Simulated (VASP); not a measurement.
GeCN2:

```
CELL_PARAMETERS angstrom
1.79379 1.03565 4.92196
-1.79379 1.03565 4.92196
0.00000 -2.07129 4.92196
ATOMIC_POSITIONS crystal
Ge 0.00000 0.00000 0.00000
N 0.58390 0.58390 0.58390
N 0.41610 0.41610 0.41610
C 0.50000 0.50000 0.50000
```

Base run:

| Property | Result |
| --- | --- |
| Program | VASP 6.6.1 |
| Functional | PBE0 |
| Potentials or basis | VASP PAW PBE potentials, release 64 (Ge_d, N, C) |
| Cutoff | 520 eV |
| k mesh | 6 × 6 × 6 |
| Occupations | gaussian, width 0.01 eV |
| Spin | no spin polarisation |

Its results: band gap on the k mesh 2.35 eV (least direct gap 3.44 eV); pressure -3.1 GPa; largest force 0.824 eV/Å.

The run is repeated on the same cell with these changes: functional from PBE0 to PBE; cutoff from 520 eV to 600 eV. What comes out?

Band gap on the k mesh 1.04 eV (least direct gap 2.04 eV); pressure 0.0 GPa; largest force 0.068 eV/Å.

Caveats: the stress differs along the axes, from -8 to -1 GPa (at least some runs); the PAW data sets were made with another functional, which shifts forces and pressure a little (at least some runs).

A k mesh can miss the band edges.

Wall-clock times with 4 atoms in the input: PBE single point, 1.8 min on one MPI rank of Intel Xeon 8481C; PBE0 single point, 48 min on 4 MPI ranks of Intel Xeon 6975P-C (Granite Rapids). Launch command of the longer: `mpirun -np 4 vasp_std > vasp.out`. Each time covers all that its run computed. The hosts were shared, so the times are rough.
